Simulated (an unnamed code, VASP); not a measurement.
MnS: VASP beside the unnamed code

The input INCAR:

```
SYSTEM = MnS
PREC = Accurate
ENCUT = 520
EDIFF = 1E-7
ISMEAR = 1
SIGMA = 0.15
LREAL = .FALSE.
LASPH = .TRUE.
NELM = 150
ALGO = Normal
ISIF = 2
LWAVE = .FALSE.
LCHARG = .FALSE.
ISPIN = 2
MAGMOM = 4 0
LORBIT = 11
LMAXMIX = 4
LDAU = .TRUE.
LDAUTYPE = 2
LDAUL = 2 -1
LDAUU = 1 0
LDAUJ = 0 0
LDAUPRINT = 1
GGA = RE
NBANDS = 20
```

File KPOINTS:

```
regular mesh
0
G
  9 9 9
  0 0 0
```

POSCAR

```
MnS
1.0
    0.0000000000      2.4734634191      2.4734634191
    2.4734634191      0.0000000000      2.4734634191
    2.4734634191      2.4734634191      0.0000000000
Mn S
1 1
Direct
    0.0000000000      0.0000000000      0.0000000000
    0.7500000000      0.7500000000      0.7500000000
```

Contents of input.yaml:

```yaml
crystal:
  lattice:
    - [0.0, 2.4734634191, 2.4734634191]
    - [2.4734634191, 0.0, 2.4734634191]
    - [2.4734634191, 2.4734634191, 0.0]
  atoms:
    - { symbol: Mn, position: [0.0, 0.0, 0.0], spin: 4.0 }
    - { symbol: S, position: [0.75, 0.75, 0.75] }
hamiltonian:
  xc: revpbe
  pseudopotentials: { kind: nc }
  hubbard:
    sites: [{ species: Mn, l: d, u_eff: 1.0 }]
    projectors: ortho-atomic
magnetization:
  spin_polarized: true
kpoints:
  mp_grid: { grid: [9, 9, 9] }
scf:
  occupations: { method: cold, width: 0.15 }
  n_extra_bands: 6
output:
  forces: true
  stress: true
  eigenvalues: true
  dos: { projected: true, de: 0.05, nscf_kmesh: { grid: [14, 14, 14] } }
```

Alike in both runs: functional revPBE; k mesh 9 × 9 × 9; collinear spin; Hubbard terms Mn d U = 1.0 eV.

|  | VASP | unnamed code |
| --- | --- | --- |
| version | VASP 6.6.1 | unnamed code |
| potentials or method | VASP PAW PBE potentials, release 64 (Mn_pv, S) | unnamed-code NC with PseudoDojo standard (PBE files) |
| plane-wave cutoff (eV) | 520 | 1306 |
| occupations | methfessel-paxton of order 1, width 0.15 eV | cold, width 0.15 eV |
| valence electrons in the cell | 19 | 21 |
| task | single point | projected density of states |

```tsv
	VASP	unnamed code	unnamed code less VASP
gap on the k mesh at the Fermi level (eV)	none	none	-
net moment per atom (μB)	1.74	1.75	+0.013
size of the moment on the site where the two differ most (μB)	3.27	2.96	-0.304
```

VASP's potentials were made for PBE, not for revPBE. Site moments also hang on the region over which each program counts them. The programs project onto different local orbitals, so the same U acts differently, and such runs can settle in different states. A gap of «none» marks a metal or a gap that the smearing closes. VASP's potentials hold 19 valence electrons a cell and the unnamed code's 21, so a difference there can come from the potentials and not from the codes.

Noted on the unnamed code's run: the potentials were made for another functional, which shifts forces and pressure; the magnetic or orbital state may not be the lowest.

Time and hardware:

- unnamed code: 15 s of wall time on 1 thread of an AMD EPYC 9B45 (Zen 5), started by `dft run input.yaml --threads 1 --pin off --max-ram 2560MiB --backend cpu --events-out ev --progress --plain --runs-dir out`.

Each run was timed once on a shared host, so it is rough. A run may also have computed things that aren't shown. The unnamed code was a development build.
